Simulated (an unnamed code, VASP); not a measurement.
**Two plane-wave programs on Ti5Si3**

Contents of INCAR:

```
SYSTEM = Ti5Si3
  PREC = Accurate
  ENCUT = 520
  EDIFF = 1E-7
  ISMEAR = 0
  SIGMA = 0.05
  LREAL = Auto
  LASPH = .TRUE.
  NELM = 100
  ALGO = Normal
  ISIF = 2
  LWAVE = .FALSE.
  LCHARG = .FALSE.
  GGA = CA
  NBANDS = 86
```

Contents of KPOINTS:

```
Automatic mesh
0
G
  6 6 8
  0 0 0
```

The input POSCAR:

```
Ti5Si3
1.0
    7.4650000000      0.0000000000      0.0000000000
   -3.7325000000      6.4648796400      0.0000000000
    0.0000000000      0.0000000000      5.1620000000
Ti Si
10 6
Direct
    0.3333333300      0.6666666700      0.0000000000
    0.6666666700      0.3333333300      0.5000000000
    0.6666666700      0.3333333300      0.0000000000
    0.3333333300      0.6666666700      0.5000000000
    0.2300000000      0.0000000000      0.2500000000
    0.2300000000      0.2300000000      0.7500000000
    0.0000000000      0.2300000000      0.2500000000
    0.7700000000      0.0000000000      0.7500000000
    0.7700000000      0.7700000000      0.2500000000
    0.0000000000      0.7700000000      0.7500000000
    0.6000000000      0.0000000000      0.2500000000
    0.6000000000      0.6000000000      0.7500000000
    0.0000000000      0.6000000000      0.2500000000
    0.4000000000      0.0000000000      0.7500000000
    0.4000000000      0.4000000000      0.2500000000
    0.0000000000      0.4000000000      0.7500000000
```

Input for the unnamed code:

```yaml
crystal:
  lattice:
    - [7.465, 0.0, 0.0]
    - [-3.7325, 6.46487964, 0.0]
    - [0.0, 0.0, 5.162]
  atoms:
    - { symbol: Ti, position: [0.33333333, 0.66666667, 0.0] }
    - { symbol: Ti, position: [0.66666667, 0.33333333, 0.5] }
    - { symbol: Ti, position: [0.66666667, 0.33333333, 0.0] }
    - { symbol: Ti, position: [0.33333333, 0.66666667, 0.5] }
    - { symbol: Ti, position: [0.23, 0.0, 0.25] }
    - { symbol: Ti, position: [0.23, 0.23, 0.75] }
    - { symbol: Ti, position: [0.0, 0.23, 0.25] }
    - { symbol: Ti, position: [0.77, 0.0, 0.75] }
    - { symbol: Ti, position: [0.77, 0.77, 0.25] }
    - { symbol: Ti, position: [0.0, 0.77, 0.75] }
    - { symbol: Si, position: [0.6, 0.0, 0.25] }
    - { symbol: Si, position: [0.6, 0.6, 0.75] }
    - { symbol: Si, position: [0.0, 0.6, 0.25] }
    - { symbol: Si, position: [0.4, 0.0, 0.75] }
    - { symbol: Si, position: [0.4, 0.4, 0.25] }
    - { symbol: Si, position: [0.0, 0.4, 0.75] }
basis:
  ecutwfc: 420
kpoints:
  mp_grid: { grid: [6, 6, 8] }
hamiltonian:
  xc: lda
  pseudopotentials: { kind: paw }
scf:
  occupations: { method: gaussian, width: 0.05 }
output:
  forces: true
  eigenvalues: true
  eigenstates:
    nscf_kmesh: { grid: [18, 18, 20] }
    top_band: c6
    de_dk: true
    localisation: true
  stress: true
checkpoint:
  write: ck
  compress: false
  write_wavefunctions: false
  write_every: 100000
```

Alike in both runs: task single point; functional LDA; k mesh 6 × 6 × 8; occupations gaussian, width 0.05 eV; no spin polarisation.

|  | VASP | unnamed code |
| --- | --- | --- |
| version | VASP 6.6.1 | unnamed code |
| potentials or method | VASP PAW LDA potentials, release 64 (Ti_sv, Si) | scalar-relativistic, plane waves, PAW |
| plane-wave cutoff (eV) | 520 | 420 |
| valence electrons in the cell | 144 | 144 |

The unnamed code gave:

| Property | Result |
| --- | --- |
| pressure (GPa) | -9.5 |
| traceless stress, the component that is largest in VASP (GPa) | -1.74 |
| rms of the force components (eV/Å) | 0.427 |

**Question.** What did VASP give for the same quantities?

**Answer.** Pressure (GPa): -9.3; traceless stress, the component that is largest in VASP (GPa): -1.78; rms of the force components (eV/Å): 0.421.

LDA's correlation is that of Perdew and Zunger in VASP and of Perdew and Wang (1992) in the unnamed code. Atom by atom the forces differ by 0.006 eV/Å (rms over components).

Time and hardware:

|  | unnamed code | VASP |
| --- | --- | --- |
| wall time | 297 s | not given |
| run on | 4 threads | 1 core |
| processor | Arm Neoverse N1 | Intel Xeon Platinum 8488C (Sapphire Rapids) |
| launch command | `dft run input.yaml --threads 4 --pin off --max-ram 9216MiB --backend cpu --events-out ev --progress --plain --runs-dir out` | `mpirun -np 1 vasp_std > vasp.out` |

Each run was timed once on a shared host, so it is rough. A run may also have computed things that aren't shown. The unnamed code was a development build.
